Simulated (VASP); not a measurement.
# Si7N (Cmmm) in VASP: single point with PBE

Aim: the single point of Si7N with PBE.

Everything below comes from runs of VASP 6.6.1. Logs are shortened: lines on timing, memory, paths and dates and some standing lists are left out, and cuts for length are marked.

**1. The cell of the first run**

The structure is orthorhombic, space group Cmmm (No. 65). Conventional cell: a = 5.003 Å, b = 5.030 Å, c = 9.508 Å, α = 90.00°, β = 90.00°, γ = 90.00°. Si (site symmetry mm2) has 5 Si at 2.27 to 2.51 Å and 4 N at 2.75 to 2.76 Å within 3.0 Å. Within 3.7 Å of Si (site symmetry 2) lie 13 Si at 2.50 to 3.69 Å and 2 N at 3.41 Å. Within 3.4 Å of Si (site symmetry mmm) lie 8 Si at 2.56 Å. Within 3.6 Å of N (site symmetry mmm) lie 16 Si at 2.75 to 3.41 Å and 4 N at 3.55 Å.

The cell was generated, and may not be a known phase.

**2. Single point, PBE**

The input, INCAR:

```
SYSTEM = Si7N
  PREC = Accurate
  ENCUT = 600
  EDIFF = 1E-6
  ISMEAR = 0
  SIGMA = 0.2
  LREAL = .FALSE.
  LASPH = .TRUE.
  NELM = 120
  ALGO = Normal
  ISIF = 2
  LWAVE = .FALSE.
  LCHARG = .FALSE.
  GGA = PE
  NBANDS = 26
  GGA_COMPAT = .FALSE.
```

The input, KPOINTS:

```
Automatic mesh
0
G
  4 4 2
  0 0 0
```

The input, POSCAR:

```
Si7N
1.0
    2.5015659654     -2.5150057149      0.0000000000
    2.5015659654      2.5150057149      0.0000000000
    0.0000000000      0.0000000000      9.5079939413
Si N
7 1
Direct
    0.0000000000      0.0000000000      0.6194123735
    0.0000000000      0.0000000000      0.3805876265
    0.0000000000      0.5000000000      0.8060313770
    0.5000000000      0.0000000000      0.1939686230
    0.0000000000      0.5000000000      0.1939686230
    0.5000000000      0.0000000000      0.8060313770
    0.0000000000      0.0000000000      0.0000000000
    0.5000000000      0.5000000000      0.5000000000
```

Potentials or basis: VASP PAW PBE potentials, release 64 (Si, N).

Started as:

```
> cat potpaw_PBE.64/Si/POTCAR potpaw_PBE.64/N/POTCAR > POTCAR
> mpirun -np 1 vasp_std > vasp.out
```

OUTCAR:

```text
SYSTEM = Si7N
   PREC = Accurate
   ENCUT = 600
   EDIFF = 1E-6
   ISMEAR = 0
   LREAL = .FALSE.
   LASPH = .TRUE.
   NELM = 120
   ISIF = 2
   GGA = PE

 ion  position               nearest neighbor table
   1  0.000  0.000  0.619-   2 2.27   3 2.51   6 2.51   3 2.51   6 2.51
   2  0.000  0.000  0.381-   1 2.27   4 2.51   5 2.51   5 2.51   4 2.51
   3  0.000  0.500  0.806-   6 2.50   6 2.50   1 2.51   1 2.51   6 2.52   6 2.52   7 2.56   7 2.56

   4  0.500  0.000  0.194-   5 2.50   5 2.50   2 2.51   2 2.51   5 2.52   5 2.52   7 2.56   7 2.56

   5  0.000  0.500  0.194-   4 2.50   4 2.50   2 2.51   2 2.51   4 2.52   4 2.52   7 2.56   7 2.56

   6  0.500  0.000  0.806-   3 2.50   3 2.50   1 2.51   1 2.51   3 2.52   3 2.52   7 2.56   7 2.56

   7  0.000  0.000  0.000-   3 2.56   4 2.56   5 2.56   6 2.56   3 2.56   5 2.56   4 2.56   6 2.56

   8  0.500  0.500  0.500-

  LATTYP: Found a base centered orthorhombic cell.
 ALAT       =     5.0031319308
 B/A-ratio  =     1.0053725345
 C/A-ratio  =     1.9004083987

  Lattice vectors:

 A1 = (   2.5015659654,  -2.5150057149,   0.0000000000)
 A2 = (   2.5015659654,   2.5150057149,   0.0000000000)
 A3 = (   0.0000000000,   0.0000000000,   9.5079939413)

Analysis of symmetry for initial positions (statically):
=====================================================================
 Subroutine PRICEL returns:
 Original cell was already a primitive cell.

 Routine SETGRP: Setting up the symmetry group for a
 base centered orthorhombic supercell.

 Subroutine GETGRP returns: Found  8 space group operations
 (whereof  8 operations were pure point group operations)
 out of a pool of  8 trial point group operations.

The static configuration has the point symmetry D_2h.

Analysis of symmetry for dynamics (positions and initial velocities):
=====================================================================
 Subroutine PRICEL returns:
 Original cell was already a primitive cell.

 Routine SETGRP: Setting up the symmetry group for a
 base centered orthorhombic supercell.

 Subroutine GETGRP returns: Found  8 space group operations
 (whereof  8 operations were pure point group operations)
 out of a pool of  8 trial point group operations.

The dynamic configuration has the point symmetry D_2h.

 Subroutine INISYM returns: Found  8 space group operations
 (whereof  8 operations are pure point group operations),
 and found     1 'primitive' translations

----------------------------------------------------------------------------------------

                                     Primitive cell

  volume of cell :     119.6382

  direct lattice vectors                    reciprocal lattice vectors
     2.501565965 -2.515005715  0.000000000     0.199874801 -0.198806705  0.000000000
     2.501565965  2.515005715  0.000000000     0.199874801  0.198806705  0.000000000
     0.000000000  0.000000000  9.507993941     0.000000000  0.000000000  0.105174657

  length of vectors
     3.547264583  3.547264583  9.507993941     0.281911408  0.281911408  0.105174657

  position of ions in fractional coordinates (direct lattice)
     0.000000000  0.000000000  0.619412373
     0.000000000  0.000000000  0.380587627
     0.000000000  0.500000000  0.806031377
     0.500000000  0.000000000  0.193968623
     0.000000000  0.500000000  0.193968623
     0.500000000  0.000000000  0.806031377
     0.000000000  0.000000000  0.000000000
     0.500000000  0.500000000  0.500000000

  ion indices of the primitive-cell ions
   primitive index   ion index
                 1           1
                 2           2
                 3           3
                 4           4
                 5           5
                 6           6
                 7           7
                 8           8

----------------------------------------------------------------------------------------

 KPOINTS: Automatic mesh

Automatic generation of k-mesh.
 Grid dimensions read from file:
 generate k-points for:    4    4    2

 Generating k-lattice:

  Cartesian coordinates                     Fractional coordinates (reciprocal lattice)
     0.049968700 -0.049701676  0.000000000     0.250000000  0.000000000  0.000000000
     0.049968700  0.049701676  0.000000000     0.000000000  0.250000000  0.000000000
     0.000000000  0.000000000  0.052587328     0.000000000  0.000000000  0.500000000

  Length of vectors
     0.070477852  0.070477852  0.052587328

  Shift w.r.t. Gamma in fractional coordinates (k-lattice)
     0.000000000  0.000000000  0.000000000

 Subroutine IBZKPT returns following result:
 ===========================================

 Found     14 irreducible k-points:

 Following reciprocal coordinates:
            Coordinates               Weight
  0.000000  0.000000  0.000000      1.000000
  0.250000  0.000000  0.000000      4.000000
  0.500000  0.000000  0.000000      2.000000
  0.250000  0.250000  0.000000      2.000000
  0.500000  0.250000  0.000000      4.000000
 -0.250000  0.250000  0.000000      2.000000
  0.500000  0.500000  0.000000      1.000000
  0.000000  0.000000  0.500000      1.000000
  0.250000  0.000000  0.500000      4.000000
  0.500000  0.000000  0.500000      2.000000
  0.250000  0.250000  0.500000      2.000000
  0.500000  0.250000  0.500000      4.000000
 -0.250000  0.250000  0.500000      2.000000
  0.500000  0.500000  0.500000      1.000000
   k-points           NKPTS =     14   k-points in BZ     NKDIM =     14   number of bands    NBANDS=     26
   number of dos      NEDOS =    301   number of ions     NIONS =      8
   total plane-waves  NPLWV =  62720
   dimension x,y,z NGX =    28 NGY =   28 NGZ =   80
   dimension x,y,z NGXF=    56 NGYF=   56 NGZF=  160
   ions per type =               7   1
   NGX,Y,Z   is equivalent  to a cutoff of  13.12, 13.12, 13.99 a.u.
   NGXF,Y,Z  is equivalent  to a cutoff of  26.24, 26.24, 27.98 a.u.
 SYSTEM =  Si7N
   PREC   = accura    normal or accurate (medium, high low for compatibility)
   ISTART =      0    job   : 0-new  1-cont  2-samecut
   ICHARG =      2    charge: 1-file 2-atom 10-const
   ISPIN  =      1    spin polarized calculation?
   LNONCOLLINEAR =      F non collinear calculations
   LSORBIT =      F    spin-orbit coupling
   LASPH  =      T    aspherical Exc in radial PAW
   ENCUT  =  600.0 eV  44.10 Ry    6.64 a.u.   7.08  7.08 18.99*2*pi/ulx,y,z
   NELM   =    120;   NELMIN=  2; NELMDL= -5     # of ELM steps
   EDIFF  = 0.1E-05   stopping-criterion for ELM
   LREAL  =      F    real-space projection
   EDIFFG = 0.1E-04   stopping-criterion for IOM
   NSW    =      0    number of steps for IOM
   IBRION =     -1    ionic relax: 0-MD 1-quasi-New 2-CG
   NFREE  =      0    steps in history (QN), initial steepest desc. (CG)
   ISIF   =      2    stress and relaxation
   ISYM   =      2    0-nonsym 1-usesym 2-fastsym
   POTIM  = 0.5000    time-step for ionic-motion
   TEBEG  =    0.0;   TEEND  =   0.0 temperature during run
   PSTRESS=    0.0 pullay stress
   NELECT =      33.0000    total number of electrons
   NUPDOWN=      -1.0000    fix difference up-down
   EMIN   =  10.00;   EMAX   =-10.00  energy-range for DOS
   EFERMI =   0.00;   METHOD = LEGACY
   ISMEAR =     0;   SIGMA  =   0.20  broadening in eV -4-tet -1-fermi 0-gaus
   EFERMI_NEDOS =   21; number of points for ismear=-14 and -15
   IALGO  =     38    algorithm
   IMIX   =      4    mixing-type and parameters
     AMIX     =   0.40;   BMIX     =  1.00
     AMIX_MAG =   1.60;   BMIX_MAG =  1.00
  volume/ion in A,a.u.               =      14.95       100.92
  Fermi-wavevector in a.u.,A,eV,Ry     =   1.065670  2.013825 15.451500  1.135653
  Thomas-Fermi vector in A             =   2.201230
   LORBIT       =      0    0 simple, 1 ext, 2 COOP (PROOUT), +10 PAW based schemes
   GGA     = PE    functional components
   LHFCALC =     F    Hartree Fock is set to
   AEXX    =    0.0000 exact exchange contribution
   IVDW    =     0    specifies the selected vdW correction
   LEPSILON=     F    determine dielectric tensor
   LRPA    =     F    only Hartree local field effects (RPA)
 non-spin polarized calculation
 Gauss-broadening in eV      SIGMA  =   0.20
  energy-cutoff  :      600.00
  volume of cell :      119.64
 maximum number of plane-waves:      4020
   NGX = 15   NGY = 15   NGZ = 37

 number of electron      33.0000004 magnetization

 Free energy of the ion-electron system (eV)
  ---------------------------------------------------
  ext. energy  EPLUGINS =         0.00000000
  ---------------------------------------------------
  free energy    TOTEN  =       -39.37086241 eV

  energy without entropy =      -39.26506086  energy(sigma->0) =      -39.31796163

 E-fermi :   8.1626     XC(G=0): -10.6982

 val. band max:        8.1577843274   @ k =   0.5000   0.5000   0.5000
 cond. band min:       8.1709488670   @ k =  -0.2500   0.2500   0.0000
 fundamental gap:      0.0131645396
 Fermi energy:         8.1625802051

 k-point     1 :       0.0000    0.0000    0.0000
  band No.  band energies     occupation
      1      -6.1889      2.00000
      2      -4.9732      2.00000
      3      -4.8977      2.00000
      4      -1.0409      2.00000
      5       0.9168      2.00000
      6       2.3444      2.00000
[... 18 lines left out ...]
     25      11.9752      0.00000
     26      13.0667      0.00000

 k-point     2 :       0.2500    0.0000    0.0000
  band No.  band energies     occupation
      1      -5.5863      2.00000
      2      -4.4778      2.00000
      3      -4.3016      2.00000
      4      -0.9974      2.00000
      5       0.6315      2.00000
      6       1.3586      2.00000
[... 18 lines left out ...]
     25      12.1656      0.00000
[... 318 lines left out ...]
     25      12.7186      0.00000
     26      13.3546      0.00000

 k-point    14 :       0.5000    0.5000    0.5000
  band No.  band energies     occupation
      1      -4.0476      2.00000
      2      -1.6528      2.00000
      3      -1.2275      2.00000
      4      -0.2313      2.00000
      5      -0.1466      2.00000
      6       0.3923      2.00000
[... 18 lines left out ...]
     25      13.7225      0.00000
     26      13.7955      0.00000

------------------------ aborting loop because EDIFF is reached ----------------------------------------

  FORCE on cell =-STRESS in cart. coord.  units (eV):
  Direction    XX          YY          ZZ          XY          YZ          ZX
  --------------------------------------------------------------------------------------
  -------------------------------------------------------------------------------------
  Total       -0.0014426     -0.4667126      0.4844541      0.0000000      0.0000000      0.0000000
  in kB       -0.0193187     -6.2501484      6.4877395      0.0000000      0.0000000      0.0000000
  external PRESSURE =       0.0727575 kB  Pullay stress =       0.0000000 kB

 VOLUME and BASIS-vectors are now :
 -----------------------------------------------------------------------------
  energy-cutoff  :      600.00
  volume of cell :      119.64
      direct lattice vectors                 reciprocal lattice vectors
     2.501565965 -2.515005715  0.000000000     0.199874801 -0.198806705  0.000000000
     2.501565965  2.515005715  0.000000000     0.199874801  0.198806705  0.000000000
     0.000000000  0.000000000  9.507993941     0.000000000  0.000000000  0.105174657

 POSITION                                       TOTAL-FORCE (eV/Angst)
 -----------------------------------------------------------------------------------
      0.00000      0.00000      5.88937         0.000000     -0.000000     -0.000536
      0.00000      0.00000      3.61862        -0.000000     -0.000000      0.000536
      1.25078      1.25750      7.66374        -0.000000      0.000000      0.009660
      1.25078     -1.25750      1.84425         0.000000     -0.000000     -0.009660
      1.25078      1.25750      1.84425         0.000000      0.000000     -0.009660
      1.25078     -1.25750      7.66374        -0.000000     -0.000000      0.009660
      0.00000      0.00000      0.00000        -0.000000     -0.000000      0.000000
      2.50157      0.00000      4.75400        -0.000000     -0.000000      0.000000
 -----------------------------------------------------------------------------------
    total drift:                                0.000000     -0.000000      0.000000

  FREE ENERGIE OF THE ION-ELECTRON SYSTEM (eV)
  ---------------------------------------------------
  free  energy   TOTEN  =       -39.3708624051 eV

  energy  without entropy=      -39.2650608627  energy(sigma->0) =      -39.31796163
```

Wall time 54 s (1 thread of Intel Xeon (Emerald Rapids), shared host); peak memory 0.24 GiB.

What came out:

```yaml
Free_energy: -39.3709 eV
Pressure: 0.0 GPa
Largest_force: 0.010 eV/Å
Band_gap_on_the_k_mesh: zero (an odd number of electrons rules out a gap without spin polarisation)
```

Forces on the atoms (eV/Å):
```
Si   0.000  0.000 -0.001
Si   0.000  0.000  0.001
Si   0.000  0.000  0.010
Si   0.000  0.000 -0.010
Si   0.000  0.000 -0.010
Si   0.000  0.000  0.010
Si   0.000  0.000  0.000
N    0.000  0.000  0.000
```

Caveat: the k points lie up to 0.44 Å⁻¹ apart, too coarse for converged energies and pressures of a metal; an odd number of electrons without spin polarisation forces a metal; a magnetic or distorted state may lie lower.
